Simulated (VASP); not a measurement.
# Zn (P6_3/mmc) in VASP: relaxation of cell and atoms with PBE

Aim: the relaxation of cell and atoms of Zn with PBE.

Program: VASP 6.6.1. These are calculated values, not measurements. Logs are shortened: lines on timing, memory, paths and dates and some standing lists are left out, and cuts for length are marked.

### Step 1. The cell of the first run

The structure is hexagonal, space group P6_3/mmc (No. 194). Conventional cell: a = 2.790 Å, b = 2.790 Å, c = 4.556 Å, α = 90.00°, β = 90.00°, γ = 120.00°. Zn (site symmetry -6m2) has 12 Zn at 2.79 Å within 3.7 Å.

### Step 2. Relaxation of cell and atoms, PBE

File INCAR:

```
SYSTEM = Zn
  PREC = Accurate
  ENCUT = 500
  EDIFF = 1E-7
  ISMEAR = -1
  SIGMA = 0.05
  LREAL = .FALSE.
  LASPH = .TRUE.
  NELM = 120
  ALGO = Normal
  ISIF = 3
  LWAVE = .FALSE.
  LCHARG = .FALSE.
  GGA = PE
  IBRION = 2
  NSW = 80
  EDIFFG = -0.03
  GGA_COMPAT = .FALSE.
  NELMIN = 4
```

File KPOINTS:

```
regular mesh
0
G
  9 9 5
  0 0 0
```

File POSCAR:

```
Zn
1.0
    2.7900000000      0.0000000000      0.0000000000
   -1.3950000000      2.4162108766      0.0000000000
    0.0000000000      0.0000000000      4.5560700000
Zn
2
Direct
    0.3333333333      0.6666666667      0.2500000000
    0.6666666667      0.3333333333      0.7500000000
```

Potentials or basis: VASP PAW PBE potentials, release 64 (Zn).

Started as:

```console
> cat potpaw_PBE.64/Zn/POTCAR > POTCAR
> mpirun -np 1 vasp_std > vasp.out
```

OUTCAR:

```text
SYSTEM = Zn
   PREC = Accurate
   ENCUT = 500
   EDIFF = 1E-7
   ISMEAR = -1
   LREAL = .FALSE.
   LASPH = .TRUE.
   NELM = 120
   ISIF = 3
   GGA = PE
   IBRION = 2
   NSW = 80
   EDIFFG = -0.03
   NELMIN = 4

 ion  position               nearest neighbor table
   1  0.333  0.667  0.250-   2 2.79   2 2.79   2 2.79   2 2.79   2 2.79   2 2.79
   2  0.667  0.333  0.750-   1 2.79   1 2.79   1 2.79   1 2.79   1 2.79   1 2.79

  LATTYP: Found a hexagonal cell.
 ALAT       =     2.7900000000
 C/A-ratio  =     1.6330000000

  Lattice vectors:

 A1 = (   2.7900000000,   0.0000000000,   0.0000000000)
 A2 = (  -1.3950000000,   2.4162108766,   0.0000000000)
 A3 = (   0.0000000000,   0.0000000000,   4.5560700000)

Analysis of symmetry for initial positions (statically):
=====================================================================
 Subroutine PRICEL returns:
 Original cell was already a primitive cell.

 Routine SETGRP: Setting up the symmetry group for a
 hexagonal supercell.

 Subroutine GETGRP returns: Found 24 space group operations
 (whereof 12 operations were pure point group operations)
 out of a pool of 24 trial point group operations.

The static configuration has the point symmetry D_3d.
 The point group associated with its full space group is D_6h.

Analysis of symmetry for dynamics (positions and initial velocities):
=====================================================================
 Subroutine PRICEL returns:
 Original cell was already a primitive cell.

 Routine SETGRP: Setting up the symmetry group for a
 hexagonal supercell.

 Subroutine GETGRP returns: Found 24 space group operations
 (whereof 12 operations were pure point group operations)
 out of a pool of 24 trial point group operations.

The dynamic configuration has the point symmetry D_3d.
 The point group associated with its full space group is D_6h.

 Subroutine INISYM returns: Found 24 space group operations
 (whereof 12 operations are pure point group operations),
 and found     1 'primitive' translations

----------------------------------------------------------------------------------------

                                     Primitive cell

  volume of cell :      30.7135

  direct lattice vectors                    reciprocal lattice vectors
     2.790000000  0.000000000  0.000000000     0.358422939  0.206935580  0.000000000
[... 95 lines left out ...]
   TEBEG  =    0.0;   TEEND  =   0.0 temperature during run
   PSTRESS=    0.0 pullay stress
   NELECT =      24.0000    total number of electrons
   NUPDOWN=      -1.0000    fix difference up-down
   EMIN   =  10.00;   EMAX   =-10.00  energy-range for DOS
   EFERMI =   0.00;   METHOD = LEGACY
   ISMEAR =    -1;   SIGMA  =   0.05  broadening in eV -4-tet -1-fermi 0-gaus
   EFERMI_NEDOS =   21; number of points for ismear=-14 and -15
   IALGO  =     38    algorithm
   IMIX   =      4    mixing-type and parameters
     AMIX     =   0.40;   BMIX     =  1.00
     AMIX_MAG =   1.60;   BMIX_MAG =  1.00
  volume/ion in A,a.u.               =      15.36       103.63
  Fermi-wavevector in a.u.,A,eV,Ry     =   1.507887  2.849493 30.935878  2.273723
  Thomas-Fermi vector in A             =   2.618414
   LORBIT       =      0    0 simple, 1 ext, 2 COOP (PROOUT), +10 PAW based schemes
   GGA     = PE    functional components
   LHFCALC =     F    Hartree Fock is set to
   AEXX    =    0.0000 exact exchange contribution
   IVDW    =     0    specifies the selected vdW correction
   LEPSILON=     F    determine dielectric tensor
   LRPA    =     F    only Hartree local field effects (RPA)
 conjugate gradient relaxation of ions
 non-spin polarized calculation
  energy-cutoff  :      500.00
  volume of cell :       30.71
 maximum number of plane-waves:       790
   NGX = 11   NGY = 11   NGZ = 17

--------------------------------------- Ionic step        1  -------------------------------------------

 number of electron      24.0000038 magnetization

 Free energy of the ion-electron system (eV)
  ---------------------------------------------------
  ext. energy  EPLUGINS =         0.00000000
  ---------------------------------------------------
  free energy    TOTEN  =        -2.17408011 eV

  energy without entropy =       -2.16566620  energy(sigma->0) =       -2.16987315

------------------------ aborting loop because EDIFF is reached ----------------------------------------

  FORCE on cell =-STRESS in cart. coord.  units (eV):
  Direction    XX          YY          ZZ          XY          YZ          ZX
  --------------------------------------------------------------------------------------
  -------------------------------------------------------------------------------------
  Total       -0.2549944     -0.2549944     -0.5233493      0.0000000      0.0000000      0.0000000
  in kB      -13.3018425    -13.3018425    -27.3006395      0.0000000      0.0000000      0.0000000
  external PRESSURE =     -17.9681081 kB  Pullay stress =       0.0000000 kB
[... 167 lines left out ...]
--------------------------------------- Ionic step        6  -------------------------------------------

 number of electron      24.0000031 magnetization

 Free energy of the ion-electron system (eV)
  ---------------------------------------------------
  ext. energy  EPLUGINS =         0.00000000
  ---------------------------------------------------
  free energy    TOTEN  =        -2.18085884 eV

  energy without entropy =       -2.17444885  energy(sigma->0) =       -2.17765385

 E-fermi :   3.3309     XC(G=0): -11.6605

 val. band max:        3.2322702424   @ k =   0.3333   0.3333   0.4000
 cond. band min:       3.3429610556   @ k =   0.4444  -0.0000   0.4000
 fundamental gap:      0.1106908132
 Fermi energy:         3.3308557343

 k-point     1 :       0.0000    0.0000    0.0000
  band No.  band energies     occupation
      1      -7.2873      2.00000
      2      -5.2291      2.00000
      3      -4.4583      2.00000
      4      -4.4438      2.00000
      5      -4.4438      2.00000
      6      -4.3484      2.00000
[... 433 lines left out ...]
      3      -4.7833      2.00000
      4      -4.5448      2.00000
      5      -4.4431      2.00000
      6      -4.4431      2.00000
[... 8 lines left out ...]
     15       7.1304      0.00000
     16       7.6543      0.00000

 [... further k-points ...]

------------------------ aborting loop because EDIFF is reached ----------------------------------------

  FORCE on cell =-STRESS in cart. coord.  units (eV):
  Direction    XX          YY          ZZ          XY          YZ          ZX
  --------------------------------------------------------------------------------------
  -------------------------------------------------------------------------------------
  Total        0.0544615      0.0544615      0.0286129      0.0000000      0.0000000      0.0000000
  in kB        2.9204452      2.9204452      1.5343397      0.0000000      0.0000000      0.0000000
  external PRESSURE =       2.4584100 kB  Pullay stress =       0.0000000 kB
[... 17 lines left out ...]
  FREE ENERGIE OF THE ION-ELECTRON SYSTEM (eV)
  ---------------------------------------------------
  free  energy   TOTEN  =        -2.1808588431 eV

  energy  without entropy=       -2.1744488546  energy(sigma->0) =       -2.17765385

 reached required accuracy - stopping structural energy minimisation
```

OSZICAR:

```text
N       E                     dE             d eps       ncg     rms          rms(c)
DAV:   1     0.941913617509E+02    0.94191E+02   -0.12305E+04  1160   0.229E+03
DAV:   2     0.272107077074E+00   -0.93919E+02   -0.92422E+02  1208   0.295E+02
DAV:   3    -0.236593815213E+01   -0.26380E+01   -0.26342E+01  1376   0.607E+01
[... 50 lines left out ...]
DAV:   3    -0.218094984329E+01    0.15979E-02   -0.10939E-03  1616   0.665E-01    0.816E-02
DAV:   4    -0.218085620684E+01    0.93636E-04   -0.32297E-04  1552   0.263E-01    0.186E-02
DAV:   5    -0.218086108796E+01   -0.48811E-05   -0.51692E-05  1312   0.118E-01    0.103E-02
DAV:   6    -0.218085877852E+01    0.23094E-05   -0.10550E-05  1328   0.673E-02    0.129E-03
DAV:   7    -0.218085884313E+01   -0.64613E-07   -0.27458E-07  1104   0.935E-03
   6 F= -.21808588E+01 E0= -.21776538E+01  d E =-.750440E-03
```

CONTCAR:

```text
Zn
   1.00000000000000
     2.7813334502456266   -0.0000000000000000    0.0000000000000000
    -1.3906667251228133    2.4087054243491561   -0.0000000000000000
     0.0000000000000000    0.0000000000000000    4.4597902797829949
  Zn
     2
Direct
     0.3333333332999970    0.6666666667000030    0.2500000000000000
     0.6666666667000030    0.3333333332999970    0.7500000000000000

  0.00000000E+00  0.00000000E+00  0.00000000E+00
  0.00000000E+00  0.00000000E+00  0.00000000E+00
```

Wall time 53 s (1 thread of Intel Xeon 8481C, shared host); peak memory 0.15 GiB.

What came out:

* Free energy: -2.1809 eV
* Relaxed volume: 14.94 Å³/atom
* Relaxed cell: a = 2.781 Å, b = 2.781 Å, c = 4.460 Å, α = 90.00°, β = 90.00°, γ = 120.00°
* Space group after relaxing (to 0.1 Å): P6_3/mmc (No. 194)
* Energy gained by relaxing: 3.4 meV/atom
* Ionic steps: 6
* Pressure after relaxing: 0.2 GPa
* Band gap on the k mesh: zero (bands 12 and 13 overlap by 2.95 eV)

The path:
```csv
step,energy change (eV),largest force (eV/Å),pressure (GPa),volume (Å³)
1,0.0000,0.0000,-1.80,30.71
2,-0.0059,0.0000,-0.16,29.95
3,-0.0060,0.0000,0.12,29.83
4,-0.0060,0.0000,0.17,29.82
5,-0.0064,0.0000,0.19,29.84
6,-0.0068,0.0000,0.25,29.88
```

Final structure:
```yaml
crystal:
  lattice:
    - [2.78133, 0.00000, 0.00000]
    - [-1.39067, 2.40871, 0.00000]
    - [0.00000, 0.00000, 4.45979]
  atoms:
    - { symbol: Zn, position: [0.33333, 0.66667, 0.25000] }
    - { symbol: Zn, position: [0.66667, 0.33333, 0.75000] }
```

The gap in the log of VASP goes by the Fermi energy; the results here count the filled bands.